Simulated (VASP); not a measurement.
# W5F in VASP: single point with PBEsol

Aim: the single point of W5F with PBEsol.

All numbers are computed with VASP 6.6.1; they aren't measurements. Logs are shortened: lines on timing, memory, paths and dates and some standing lists are left out, and cuts for length are marked.

### Step 1. The cell of the first run

The cell holds a slab with vacuum, 6 atoms: a = 3.154 Å, b = 3.154 Å, c = 25.309 Å, α = 90.00°, β = 90.00°, γ = 90.00°.

### Step 2. Single point, PBEsol

Contents of INCAR:

```
SYSTEM = W5F
  PREC = Accurate
  ENCUT = 520
  EDIFF = 1E-6
  ISMEAR = 0
  SIGMA = 0.1
  LREAL = .FALSE.
  LASPH = .TRUE.
  NELM = 60
  ALGO = Normal
  ISIF = 2
  LWAVE = .FALSE.
  LCHARG = .FALSE.
  LDIPOL = .TRUE.
  IDIPOL = 3
  DIPOL = 0.5 0.5 0.488
  GGA = PS
  NBANDS = 48
```

Contents of KPOINTS:

```
Automatic mesh
0
G
  9 9 1
  0 0 0
```

Contents of POSCAR:

```
W5F
1.0
    3.1543602768      0.0000000000      0.0000000000
    0.0000000000      3.1543602768      0.0000000000
    0.0000000000      0.0000000000     25.3087205537
W F
5 1
Direct
    0.5000000000      0.5000000000      0.3358526158
    0.0000000000      0.0000000000      0.3981702717
    0.5000000000      0.5000000000      0.4591284181
    0.0000000000      0.0000000000      0.5233039978
    0.5000000000      0.5000000000      0.5784891153
    0.7500000000      1.0000000000      0.6335158723
```

Potentials or basis: VASP PAW PBE potentials, release 64 (W_sv, F).

The run is started by

```console
$ cat potpaw_PBE.64/W_sv/POTCAR potpaw_PBE.64/F/POTCAR > POTCAR
$ mpirun -np 1 vasp_std > vasp.out
```

OUTCAR:

```text
SYSTEM = W5F
   PREC = Accurate
   ENCUT = 520
   EDIFF = 1E-6
   ISMEAR = 0
   LREAL = .FALSE.
   LASPH = .TRUE.
   NELM = 60
   ISIF = 2
   GGA = PS

 ion  position               nearest neighbor table
   1  0.500  0.500  0.336-   2 2.73   2 2.73   2 2.73   2 2.73   3 3.12
   2  0.000  0.000  0.398-   3 2.71   3 2.71   3 2.71   3 2.71   1 2.73   1 2.73   1 2.73   1 2.73
                             4 3.17
   3  0.500  0.500  0.459-   2 2.71   2 2.71   2 2.71   2 2.71   4 2.76   4 2.76   4 2.76   4 2.76
                             5 3.02   1 3.12
   4  0.000  0.000  0.523-   5 2.63   5 2.63   5 2.63   5 2.63   3 2.76   3 2.76   3 2.76   3 2.76
                             2 3.17
   5  0.500  0.500  0.578-   6 2.25   6 2.25   4 2.63   4 2.63   4 2.63   4 2.63   3 3.02
   6  0.750  0.000  0.634-   5 2.25   5 2.25

  LATTYP: Found a simple tetragonal cell.
 ALAT       =     3.1543602768
 C/A-ratio  =     8.0234083405

  Lattice vectors:

 A1 = (   3.1543602768,   0.0000000000,   0.0000000000)
 A2 = (   0.0000000000,   3.1543602768,   0.0000000000)
 A3 = (   0.0000000000,   0.0000000000,  25.3087205537)

Analysis of symmetry for initial positions (statically):
=====================================================================
 Subroutine PRICEL returns:
 Original cell was already a primitive cell.

 Routine SETGRP: Setting up the symmetry group for a
 simple tetragonal supercell.

 Subroutine GETGRP returns: Found  2 space group operations
 (whereof  2 operations were pure point group operations)
 out of a pool of 16 trial point group operations.

The static configuration has the point symmetry C_1h.

Analysis of symmetry for dynamics (positions and initial velocities):
=====================================================================
 Subroutine PRICEL returns:
 Original cell was already a primitive cell.

 Routine SETGRP: Setting up the symmetry group for a
 simple tetragonal supercell.

 Subroutine GETGRP returns: Found  2 space group operations
 (whereof  2 operations were pure point group operations)
 out of a pool of 16 trial point group operations.

The dynamic configuration has the point symmetry C_1h.

 Subroutine INISYM returns: Found  2 space group operations
 (whereof  2 operations are pure point group operations),
 and found     1 'primitive' translations

----------------------------------------------------------------------------------------
[... 109 lines left out ...]
   TEBEG  =    0.0;   TEEND  =   0.0 temperature during run
   PSTRESS=    0.0 pullay stress
   NELECT =      77.0000    total number of electrons
   NUPDOWN=      -1.0000    fix difference up-down
   EMIN   =  10.00;   EMAX   =-10.00  energy-range for DOS
   EFERMI =   0.00;   METHOD = LEGACY
   ISMEAR =     0;   SIGMA  =   0.10  broadening in eV -4-tet -1-fermi 0-gaus
   EFERMI_NEDOS =   21; number of points for ismear=-14 and -15
   IALGO  =     38    algorithm
   IMIX   =      4    mixing-type and parameters
     AMIX     =   0.40;   BMIX     =  1.00
     AMIX_MAG =   1.60;   BMIX_MAG =  1.00
  volume/ion in A,a.u.               =      41.97       283.23
  Fermi-wavevector in a.u.,A,eV,Ry     =   1.102912  2.084201 16.550325  1.216415
  Thomas-Fermi vector in A             =   2.239362
   LORBIT       =      0    0 simple, 1 ext, 2 COOP (PROOUT), +10 PAW based schemes
   GGA     = PS    functional components
   LHFCALC =     F    Hartree Fock is set to
   AEXX    =    0.0000 exact exchange contribution
   IVDW    =     0    specifies the selected vdW correction
   LEPSILON=     F    determine dielectric tensor
   LRPA    =     F    only Hartree local field effects (RPA)
 non-spin polarized calculation
 Gauss-broadening in eV      SIGMA  =   0.10
  energy-cutoff  :      520.00
  volume of cell :      251.82
 maximum number of plane-waves:      6860
   NGX = 11   NGY = 11   NGZ = 95

 dipolmoment           0.000000      0.000000     -0.091285 electrons x Angstroem

 number of electron      76.9999998 magnetization

 dipolmoment           0.000000      0.000000      0.064827 electrons x Angstroem

 Free energy of the ion-electron system (eV)
  ---------------------------------------------------
  ext. energy  EPLUGINS =         0.00000000
  ---------------------------------------------------
  free energy    TOTEN  =       -69.17931886 eV

  energy without entropy =      -69.14889815  energy(sigma->0) =      -69.16410851

 E-fermi :   0.4559     XC(G=0):  -5.4479

 val. band max:        0.4556313267   @ k =   0.0000   0.0000   0.0000
 cond. band min:       0.4574625624   @ k =   0.1111   0.0000   0.0000
 fundamental gap:      0.0018312357
 Fermi energy:         0.4558858851

 k-point     1 :       0.0000    0.0000    0.0000
  band No.  band energies     occupation
      1     -73.9104      2.00000
      2     -73.6367      2.00000
      3     -73.5621      2.00000
      4     -73.3473      2.00000
      5     -73.3122      2.00000
      6     -38.3527      2.00000
[... 1213 lines left out ...]
     47       3.6221      0.00000
     48       3.8895      0.00000

 [... further k-points ...]

------------------------ aborting loop because EDIFF is reached ----------------------------------------

 vacuum level on the upper side and lower side of the slab       (xc-potential included)         0.460        -0.658

  FORCE on cell =-STRESS in cart. coord.  units (eV):
  Direction    XX          YY          ZZ          XY          YZ          ZX
  --------------------------------------------------------------------------------------
  -------------------------------------------------------------------------------------
  Total       -4.2997773     -8.1798171     -0.3840720      0.0000000      0.0000000     -1.2142649
  in kB      -27.3567035    -52.0428886     -2.4436020      0.0000000      0.0000000     -7.7255829
  external PRESSURE =     -27.2810647 kB  Pullay stress =       0.0000000 kB

 VOLUME and BASIS-vectors are now :
 -----------------------------------------------------------------------------
  energy-cutoff  :      520.00
  volume of cell :      251.82
      direct lattice vectors                 reciprocal lattice vectors
     3.154360277  0.000000000  0.000000000     0.317021492  0.000000000  0.000000000
     0.000000000  3.154360277  0.000000000     0.000000000  0.317021492  0.000000000
     0.000000000  0.000000000 25.308720554     0.000000000  0.000000000  0.039512072

 POSITION                                       TOTAL-FORCE (eV/Angst)
 -----------------------------------------------------------------------------------
      1.57718      1.57718      8.50000         0.033880      0.000000      1.515509
      0.00000      0.00000     10.07718        -0.105234      0.000000     -1.460326
      1.57718      1.57718     11.61995         0.041803      0.000000     -0.041663
      0.00000      0.00000     13.24415        -0.344563      0.000000     -1.527059
      1.57718      1.57718     14.64082         1.697552      0.000000      1.438091
      2.36577      0.00000     16.03348        -1.323438      0.000000      0.075448
 -----------------------------------------------------------------------------------
    total drift:                                0.000067     -0.000000      0.000622

  FREE ENERGIE OF THE ION-ELECTRON SYSTEM (eV)
  ---------------------------------------------------
  free  energy   TOTEN  =       -69.1793188614 eV

  energy  without entropy=      -69.1488981503  energy(sigma->0) =      -69.16410851

 vacuum level on the upper side and lower side of the slab         5.932         4.806
```

stdout:

```text
POSCAR found type information on POSCAR W F
 POSCAR found :  2 types and       6 ions
 scaLAPACK will be used
 -----------------------------------------------------------------------------
|                                                                             |
|                                                                             |
|     You enforced a specific xc type in the INCAR file but a different       |
|     I HOPE YOU KNOW WHAT YOU ARE DOING!                                     |
|                                                                             |
 -----------------------------------------------------------------------------

 LDA part: xc-table for (Slater+PW92), standard interpolation
 POSCAR, INCAR and KPOINTS ok, starting setup
 FFT: planning ... GRIDC
 FFT: planning ... GRID_SOFT
 FFT: planning ... GRID
 WAVECAR not read
 entering main loop
```

It took 4.5 min on 1 thread of Intel Xeon 6975P-C (Granite Rapids), shared host; peak memory 0.45 GiB.

Results:

- Free energy: -69.1793 eV
- Largest force: 2.225 eV/Å
- Band gap on the k mesh: zero (an odd number of electrons rules out a gap without spin polarisation)

Forces on the atoms (eV/Å):
```
W    0.034  0.000  1.516
W   -0.105  0.000 -1.460
W    0.042  0.000 -0.042
W   -0.345  0.000 -1.527
W    1.698  0.000  1.438
F   -1.323  0.000  0.075
```

Caveat: the PAW data sets were made with another functional, which shifts forces and pressure a little; spin-orbit coupling is left out, which moves the levels of the heavy elements.
